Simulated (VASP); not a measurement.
# Mg3SnO4 (Pmmm) in VASP: single point with PBE

Aim: the single point of Mg3SnO4 with PBE.

Program: VASP 6.6.1. These are calculated values, not measurements. Logs are shortened: lines on timing, memory, paths and dates and some standing lists are left out, and cuts for length are marked.

### 1 The cell of the first run

It takes space group Pmmm (No. 47, orthorhombic). Conventional cell: a = 2.773 Å, b = 2.916 Å, c = 11.561 Å, α = 90.00°, β = 90.00°, γ = 90.00°. Within 2.8 Å of Mg (site symmetry mm2) lie 6 O at 2.09 to 2.17 Å and 2 Mg at 2.77 Å. Mg (site symmetry mmm) has 8 O at 2.36 Å and 8 Mg at 2.77 to 3.16 Å within 3.2 Å. Within 3.0 Å of Sn (site symmetry mmm) lie 2 O at 2.17 Å and 4 Sn at 2.77 to 2.92 Å. Within 3.0 Å of O (site symmetry mm2) lie 1 Sn at 2.17 Å and 4 Mg at 2.17 Å and 6 O at 2.77 to 2.92 Å. O (site symmetry mm2) has 6 Mg at 2.09 to 2.36 Å and 5 O at 2.48 to 2.79 Å within 2.8 Å.

The cell was generated, and may not be a known phase.

### 2 Single point, PBE

Contents of INCAR:

```
SYSTEM = Mg3SnO4
PREC     = Accurate       ! precision mode
ENCUT    = 600            ! plane-wave cutoff, eV
EDIFF    = 1E-6           ! SCF threshold, eV
ISMEAR   = 0              ! smearing method
SIGMA    = 0.15           ! smearing width, eV
LREAL    = .FALSE.        ! projectors in reciprocal space
LASPH    = .TRUE.         ! aspherical terms in the spheres
NELM     = 120            ! most SCF steps
ALGO     = Normal         ! electronic algorithm
ISIF     = 2              ! what is computed and relaxed
LWAVE    = .FALSE.        ! write WAVECAR
LCHARG   = .FALSE.        ! write CHGCAR
GGA      = PE             ! functional
NBANDS   = 32             ! bands
GGA_COMPAT= .FALSE.
```

Contents of KPOINTS:

```
regular mesh
0
G
  4 4 2
  0 0 0
```

Contents of POSCAR:

```
Mg3SnO4
1.0
    2.7734183272      0.0000000000      0.0000000000
    0.0000000000      2.9163347260      0.0000000000
    0.0000000000      0.0000000000     11.5614116667
Mg Sn O
3 1 4
Direct
    0.0000000000      0.0000000000      0.2420609196
    0.0000000000      0.0000000000      0.7579390804
    0.0000000000      0.5000000000      0.0000000000
    0.5000000000      0.5000000000      0.5000000000
    0.5000000000      0.5000000000      0.3126571262
    0.5000000000      0.5000000000      0.6873428738
    0.5000000000      0.0000000000      0.1070618640
    0.5000000000      0.0000000000      0.8929381360
```

Potentials or basis: VASP PAW PBE potentials, release 64 (Mg, Sn_d, O).

On the command line:

```console
$ cat potpaw_PBE.64/Mg/POTCAR potpaw_PBE.64/Sn_d/POTCAR potpaw_PBE.64/O/POTCAR > POTCAR
$ mpirun -np 1 vasp_std > vasp.out
```

OUTCAR:

```text
SYSTEM = Mg3SnO4
   PREC = Accurate
   ENCUT = 600
   EDIFF = 1E-6
   ISMEAR = 0
   LREAL = .FALSE.
   LASPH = .TRUE.
   NELM = 120
   ISIF = 2
   GGA = PE

 ion  position               nearest neighbor table
   1  0.000  0.000  0.242-   7 2.09   7 2.09   5 2.17   5 2.17   5 2.17   5 2.17   3 3.16   3 3.16
                             4 3.60   4 3.60   4 3.60   4 3.60
   2  0.000  0.000  0.758-   8 2.09   8 2.09   6 2.17   6 2.17   6 2.17   6 2.17   3 3.16   3 3.16
                             4 3.60   4 3.60   4 3.60   4 3.60
   3  0.000  0.500  0.000-   7 2.36   8 2.36   7 2.36   8 2.36   7 2.36   8 2.36   7 2.36   8 2.36
                             1 3.16   2 3.16   1 3.16   2 3.16
   4  0.500  0.500  0.500-   5 2.17   6 2.17   1 3.60   2 3.60   1 3.60   2 3.60   1 3.60   2 3.60
                             1 3.60   2 3.60
   5  0.500  0.500  0.313-   4 2.17   1 2.17   1 2.17   1 2.17   1 2.17
   6  0.500  0.500  0.687-   4 2.17   2 2.17   2 2.17   2 2.17   2 2.17
   7  0.500  0.000  0.107-   1 2.09   1 2.09   3 2.36   3 2.36   3 2.36   3 2.36
   8  0.500  0.000  0.893-   2 2.09   2 2.09   3 2.36   3 2.36   3 2.36   3 2.36

  LATTYP: Found a simple orthorhombic cell.
 ALAT       =     2.7734183272
 B/A-ratio  =     1.0515307761
 C/A-ratio  =     4.1686504893

  Lattice vectors:

 A1 = (   2.7734183272,   0.0000000000,   0.0000000000)
 A2 = (   0.0000000000,   2.9163347260,   0.0000000000)
 A3 = (   0.0000000000,   0.0000000000,  11.5614116667)

Analysis of symmetry for initial positions (statically):
=====================================================================
 Subroutine PRICEL returns:
 Original cell was already a primitive cell.

 Routine SETGRP: Setting up the symmetry group for a
 simple orthorhombic supercell.

 Subroutine GETGRP returns: Found  8 space group operations
 (whereof  8 operations were pure point group operations)
 out of a pool of  8 trial point group operations.

The static configuration has the point symmetry D_2h.

Analysis of symmetry for dynamics (positions and initial velocities):
=====================================================================
 Subroutine PRICEL returns:
 Original cell was already a primitive cell.

 Routine SETGRP: Setting up the symmetry group for a
 simple orthorhombic supercell.

 Subroutine GETGRP returns: Found  8 space group operations
 (whereof  8 operations were pure point group operations)
 out of a pool of  8 trial point group operations.

The dynamic configuration has the point symmetry D_2h.

 Subroutine INISYM returns: Found  8 space group operations
 (whereof  8 operations are pure point group operations),
 and found     1 'primitive' translations

----------------------------------------------------------------------------------------

                                     Primitive cell

  volume of cell :      93.5112

  direct lattice vectors                    reciprocal lattice vectors
     2.773418327  0.000000000  0.000000000     0.360565873  0.000000000  0.000000000
     0.000000000  2.916334726  0.000000000     0.000000000  0.342896167  0.000000000
     0.000000000  0.000000000 11.561411667     0.000000000  0.000000000  0.086494628

  length of vectors
     2.773418327  2.916334726 11.561411667     0.360565873  0.342896167  0.086494628

  position of ions in fractional coordinates (direct lattice)
     0.000000000  0.000000000  0.242060920
     0.000000000  0.000000000  0.757939080
     0.000000000  0.500000000  0.000000000
     0.500000000  0.500000000  0.500000000
     0.500000000  0.500000000  0.312657126
     0.500000000  0.500000000  0.687342874
     0.500000000  0.000000000  0.107061864
     0.500000000  0.000000000  0.892938136

  ion indices of the primitive-cell ions
   primitive index   ion index
                 1           1
                 2           2
                 3           3
                 4           4
                 5           5
                 6           6
                 7           7
                 8           8

----------------------------------------------------------------------------------------

 KPOINTS: regular mesh

Automatic generation of k-mesh.
 Grid dimensions read from file:
 generate k-points for:    4    4    2

 Generating k-lattice:

  Cartesian coordinates                     Fractional coordinates (reciprocal lattice)
     0.090141468  0.000000000  0.000000000     0.250000000  0.000000000  0.000000000
     0.000000000  0.085724042  0.000000000     0.000000000  0.250000000  0.000000000
     0.000000000  0.000000000  0.043247314     0.000000000  0.000000000  0.500000000

  Length of vectors
     0.090141468  0.085724042  0.043247314

  Shift w.r.t. Gamma in fractional coordinates (k-lattice)
     0.000000000  0.000000000  0.000000000

 Subroutine IBZKPT returns following result:
 ===========================================

 Found     18 irreducible k-points:

 Following reciprocal coordinates:
            Coordinates               Weight
  0.000000  0.000000  0.000000      1.000000
  0.250000  0.000000  0.000000      2.000000
  0.500000  0.000000  0.000000      1.000000
  0.000000  0.250000  0.000000      2.000000
  0.250000  0.250000  0.000000      4.000000
  0.500000  0.250000  0.000000      2.000000
[... 10 lines left out ...]
  0.250000  0.500000  0.500000      2.000000
  0.500000  0.500000  0.500000      1.000000
   k-points           NKPTS =     18   k-points in BZ     NKDIM =     18   number of bands    NBANDS=     32
   number of dos      NEDOS =    301   number of ions     NIONS =      8
   total plane-waves  NPLWV =  55296
   dimension x,y,z NGX =    24 NGY =   24 NGZ =   96
   dimension x,y,z NGXF=    48 NGYF=   48 NGZF=  192
   ions per type =               3   1   4
   NGX,Y,Z   is equivalent  to a cutoff of  14.39, 13.68, 13.80 a.u.
   NGXF,Y,Z  is equivalent  to a cutoff of  28.77, 27.36, 27.61 a.u.
 SYSTEM =  Mg3SnO4
   PREC   = accura    normal or accurate (medium, high low for compatibility)
   ISTART =      0    job   : 0-new  1-cont  2-samecut
   ICHARG =      2    charge: 1-file 2-atom 10-const
   ISPIN  =      1    spin polarized calculation?
   LNONCOLLINEAR =      F non collinear calculations
   LSORBIT =      F    spin-orbit coupling
   LASPH  =      T    aspherical Exc in radial PAW
   ENCUT  =  600.0 eV  44.10 Ry    6.64 a.u.   5.54  5.82 23.09*2*pi/ulx,y,z
   NELM   =    120;   NELMIN=  2; NELMDL= -5     # of ELM steps
   EDIFF  = 0.1E-05   stopping-criterion for ELM
   LREAL  =      F    real-space projection
   EDIFFG = 0.1E-04   stopping-criterion for IOM
   NSW    =      0    number of steps for IOM
   IBRION =     -1    ionic relax: 0-MD 1-quasi-New 2-CG
   NFREE  =      0    steps in history (QN), initial steepest desc. (CG)
   ISIF   =      2    stress and relaxation
   ISYM   =      2    0-nonsym 1-usesym 2-fastsym
   POTIM  = 0.5000    time-step for ionic-motion
   TEBEG  =    0.0;   TEEND  =   0.0 temperature during run
   PSTRESS=    0.0 pullay stress
   NELECT =      44.0000    total number of electrons
   NUPDOWN=      -1.0000    fix difference up-down
   EMIN   =  10.00;   EMAX   =-10.00  energy-range for DOS
   EFERMI =   0.00;   METHOD = LEGACY
   ISMEAR =     0;   SIGMA  =   0.15  broadening in eV -4-tet -1-fermi 0-gaus
   EFERMI_NEDOS =   21; number of points for ismear=-14 and -15
   IALGO  =     38    algorithm
   IMIX   =      4    mixing-type and parameters
     AMIX     =   0.40;   BMIX     =  1.00
     AMIX_MAG =   1.60;   BMIX_MAG =  1.00
  volume/ion in A,a.u.               =      11.69        78.88
  Fermi-wavevector in a.u.,A,eV,Ry     =   1.273321  2.406228 22.059751  1.621346
  Thomas-Fermi vector in A             =   2.406151
   LORBIT       =      0    0 simple, 1 ext, 2 COOP (PROOUT), +10 PAW based schemes
   GGA     = PE    functional components
   LHFCALC =     F    Hartree Fock is set to
   AEXX    =    0.0000 exact exchange contribution
   IVDW    =     0    specifies the selected vdW correction
   LEPSILON=     F    determine dielectric tensor
   LRPA    =     F    only Hartree local field effects (RPA)
 non-spin polarized calculation
 Gauss-broadening in eV      SIGMA  =   0.15
  energy-cutoff  :      600.00
  volume of cell :       93.51
 maximum number of plane-waves:      3156
 NGX is ok and might be reduce to    24

 number of electron      43.9999995 magnetization

 Free energy of the ion-electron system (eV)
  ---------------------------------------------------
  ext. energy  EPLUGINS =         0.00000000
  ---------------------------------------------------
  free energy    TOTEN  =       -42.90420393 eV

  energy without entropy =      -42.86098691  energy(sigma->0) =      -42.88259542

 E-fermi :   4.6619     XC(G=0): -10.7324

 val. band max:        4.6087435382   @ k =   0.2500   0.0000   0.0000
 cond. band min:       4.6933998509   @ k =   0.5000   0.0000   0.0000
 fundamental gap:      0.0846563128
 Fermi energy:         4.6619014336

 k-point     1 :       0.0000    0.0000    0.0000
  band No.  band energies     occupation
      1     -17.0411      2.00000
      2     -16.7458      2.00000
      3     -16.3342      2.00000
      4     -16.2920      2.00000
      5     -16.2117      2.00000
      6     -13.0704      2.00000
[... 24 lines left out ...]
     31      15.9950      0.00000
     32      16.1885      0.00000

 k-point     2 :       0.2500    0.0000    0.0000
  band No.  band energies     occupation
      1     -16.8535      2.00000
      2     -16.5544      2.00000
      3     -16.4188      2.00000
      4     -16.3634      2.00000
      5     -16.3205      2.00000
      6     -12.7210      2.00000
[... 24 lines left out ...]
     31      15.6818      0.00000
     32      15.8773      0.00000

 k-point     3 :       0.5000    0.0000    0.0000
  band No.  band energies     occupation
      1     -16.7852      2.00000
      2     -16.5429      2.00000
      3     -16.5084      2.00000
      4     -16.3068      2.00000
      5     -16.2432      2.00000
      6     -12.3348      2.00000
[... 24 lines left out ...]
     31      15.8687      0.00000
     32      16.5840      0.00000

 k-point     4 :       0.0000    0.2500    0.0000
  band No.  band energies     occupation
      1     -16.9197      2.00000
      2     -16.6134      2.00000
      3     -16.4339      2.00000
      4     -16.3670      2.00000
      5     -16.2041      2.00000
      6     -12.7814      2.00000
[... 24 lines left out ...]
     31      15.6437      0.00000
     32      15.6939      0.00000

 k-point     5 :       0.2500    0.2500    0.0000
  band No.  band energies     occupation
      1     -16.6070      2.00000
      2     -16.5396      2.00000
      3     -16.5119      2.00000
      4     -16.4165      2.00000
      5     -16.3514      2.00000
      6     -12.4682      2.00000
[... 374 lines left out ...]
     31      14.3050      0.00000
     32      15.9690      0.00000

 k-point    16 :       0.0000    0.5000    0.5000
  band No.  band energies     occupation
      1     -16.8582      2.00000
      2     -16.5303      2.00000
      3     -16.4411      2.00000
      4     -16.4214      2.00000
      5     -16.1964      2.00000
      6     -12.4584      2.00000
[... 24 lines left out ...]
     31      16.2079      0.00000
     32      16.5950      0.00000

 k-point    17 :       0.2500    0.5000    0.5000
  band No.  band energies     occupation
      1     -16.6134      2.00000
      2     -16.5157      2.00000
      3     -16.5088      2.00000
      4     -16.3567      2.00000
      5     -16.3404      2.00000
      6     -12.1898      2.00000
[... 24 lines left out ...]
     31      14.6247      0.00000
     32      15.6279      0.00000

 k-point    18 :       0.5000    0.5000    0.5000
  band No.  band energies     occupation
      1     -16.7788      2.00000
      2     -16.4873      2.00000
      3     -16.4792      2.00000
      4     -16.3998      2.00000
      5     -16.0575      2.00000
      6     -11.8980      2.00000
[... 24 lines left out ...]
     31      14.7285      0.00000
     32      15.4133      0.00000

------------------------ aborting loop because EDIFF is reached ----------------------------------------

  FORCE on cell =-STRESS in cart. coord.  units (eV):
  Direction    XX          YY          ZZ          XY          YZ          ZX
  --------------------------------------------------------------------------------------
  -------------------------------------------------------------------------------------
  Total       -0.4117085     -0.3980875      0.2430530     -0.0000000      0.0000000      0.0000000
  in kB       -7.0540224     -6.8206459      4.1643571     -0.0000000      0.0000000      0.0000000
  external PRESSURE =      -3.2367704 kB  Pullay stress =       0.0000000 kB

 VOLUME and BASIS-vectors are now :
 -----------------------------------------------------------------------------
  energy-cutoff  :      600.00
  volume of cell :       93.51
      direct lattice vectors                 reciprocal lattice vectors
     2.773418327  0.000000000  0.000000000     0.360565873  0.000000000  0.000000000
     0.000000000  2.916334726  0.000000000     0.000000000  0.342896167  0.000000000
     0.000000000  0.000000000 11.561411667     0.000000000  0.000000000  0.086494628

 POSITION                                       TOTAL-FORCE (eV/Angst)
 -----------------------------------------------------------------------------------
      0.00000      0.00000      2.79857         0.000000      0.000000      0.012916
      0.00000      0.00000      8.76285         0.000000     -0.000000     -0.012916
      0.00000      1.45817      0.00000         0.000000      0.000000      0.000000
      1.38671      1.45817      5.78071         0.000000      0.000000      0.000000
      1.38671      1.45817      3.61476         0.000000      0.000000     -0.080602
      1.38671      1.45817      7.94665         0.000000      0.000000      0.080602
      1.38671      0.00000      1.23779         0.000000      0.000000     -0.007200
      1.38671      0.00000     10.32363         0.000000      0.000000      0.007200
 -----------------------------------------------------------------------------------
    total drift:                                0.000000      0.000000      0.000000

  FREE ENERGIE OF THE ION-ELECTRON SYSTEM (eV)
  ---------------------------------------------------
  free  energy   TOTEN  =       -42.9042039273 eV

  energy  without entropy=      -42.8609869139  energy(sigma->0) =      -42.88259542
```

It took 56 s on 1 thread of Intel Xeon 8481C, shared host; peak memory 0.25 GiB.

Results:

```yaml
Free_energy: -42.9042 eV
Pressure: -0.3 GPa
Largest_force: 0.081 eV/Å
Band_gap_on_the_k_mesh: zero (bands 22 and 23 overlap by 0.34 eV)
```

Forces in eV/Å, atoms in the order of the input:
```
Mg   0.000  0.000  0.013
Mg   0.000  0.000 -0.013
Mg   0.000  0.000  0.000
Sn   0.000  0.000  0.000
O    0.000  0.000 -0.081
O    0.000  0.000  0.081
O    0.000  0.000 -0.007
O    0.000  0.000  0.007
```

Stress tensor (GPa, compression positive):
```
-0.71  0.00  0.00
 0.00 -0.68  0.00
 0.00  0.00  0.42
```

Caveat: the k points lie up to 0.57 Å⁻¹ apart; semilocal functionals underestimate gaps, and a narrow one can read as zero; spin-orbit coupling is left out, which moves the levels of the heavy elements.

The gap in the log of VASP goes by the Fermi energy; the results here count the filled bands.